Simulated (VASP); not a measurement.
A run of VASP 6.6.1 is set up as follows.

INCAR

```
ALGO = Normal
EDIFF = 1E-6
ENCUT = 520
ISIF = 2
ISMEAR = -1
ISPIN = 2
LASPH = True
LCHARG = False
LMAXMIX = 4
LORBIT = 11
LREAL = False
LWAVE = False
MAGMOM = 1 1
NBANDS = 21
NELM = 150
PREC = Accurate
SIGMA = 0.1
```

File KPOINTS:

```
k-points
0
Gamma
  15 11 15
```

POSCAR

```
Ni
1.0
   -1.7124962486      1.7124962486      0.0000000000
    0.0000000000      0.0000000000      3.4249924972
    1.7124962486      1.7124962486      0.0000000000
Ni
2
Direct
    0.0000000000      0.0000000000      0.0000000000
    0.5000000000      0.5000000000      0.5000000000
```

Potentials or basis: VASP PAW LDA potentials, release 64 (Ni).

Launch:

```bash
$ cat potpaw_LDA.64/Ni/POTCAR > POTCAR
$ mpirun -np 1 vasp_std > vasp.out
```

(1) Predict the pressure.

(2) Predict the net moment.

Answers

(1) -0.1 GPa.

(2) 1.10 μB per cell.

The LDA single point behind this (2 atoms in its input) took 71 s of wall time on one MPI rank of Intel Xeon 6975P-C (Granite Rapids). The host was shared, so the time is rough.
